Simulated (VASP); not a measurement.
Set up this calculation in VASP 6.6.1, as the native input.

| Property | Result |
| --- | --- |
| Task | single point |
| Functional | PBE |
| Potentials or basis | VASP PAW PBE potentials, release 64 (Ba_sv, Ti_sv, O) |
| Cutoff | 520 eV |
| k mesh | 6 × 6 × 6 |
| Occupations | gaussian, width 0.01 eV |
| Spin | no spin polarisation |
| Dipole correction | no |
| Further INCAR settings | ALGO = Normal; EDIFF = 1e-06; NBANDS = 28 |

The structure of BaTiO3 lies in POSCAR:

```
BaTiO3
1.0
    3.8915402642      0.0000000000      0.0000000000
    0.0000000000      2.8313509086      2.8563443185
    0.0000000000     -2.8313509086      2.8563443185
Ba Ti O
1 1 3
Direct
    0.0000000000      0.0117178196      0.0117178196
    0.5000000000      0.5279341930      0.5279341930
    0.0000000000      0.4874475652      0.4874475652
    0.5000000000      0.4932581923      0.9765222300
    0.5000000000      0.9765222300      0.4932581923
```

These files were run (other wordings do the same):

INCAR

```
SYSTEM = BaTiO3
ALGO = Normal
EDIFF = 1E-6
ENCUT = 520
GGA = PE
ISIF = 2
ISMEAR = 0
LASPH = .TRUE.
LCHARG = .TRUE.
LELF = .TRUE.
LREAL = .FALSE.
LVHAR = .TRUE.
LWAVE = .FALSE.
NBANDS = 28
NELM = 100
PREC = Accurate
SIGMA = 0.01
```

KPOINTS

```
k-points
0
G
  6 6 6
  0 0 0
```

Potentials or basis: VASP PAW PBE potentials, release 64 (Ba_sv, Ti_sv, O).

Run with:

```bash
$ cat potpaw_PBE.64/Ba_sv/POTCAR potpaw_PBE.64/Ti_sv/POTCAR potpaw_PBE.64/O/POTCAR > POTCAR
$ mpirun -np 1 vasp_std > vasp.out
```

Results of the run:

* Pressure: 12.9 GPa
* Largest force: 0.876 eV/Å
* Band gap on the k mesh: 2.50 eV (least direct gap 3.01 eV)

Caveat: the cell stands under pressure; spin-orbit coupling is left out, which moves the levels of the heavy elements.

Run time: 47 s on 1 thread of Intel(R) Xeon(R) 6975P-C (Granite Rapids), on a shared host, peak memory 0.23 GiB.
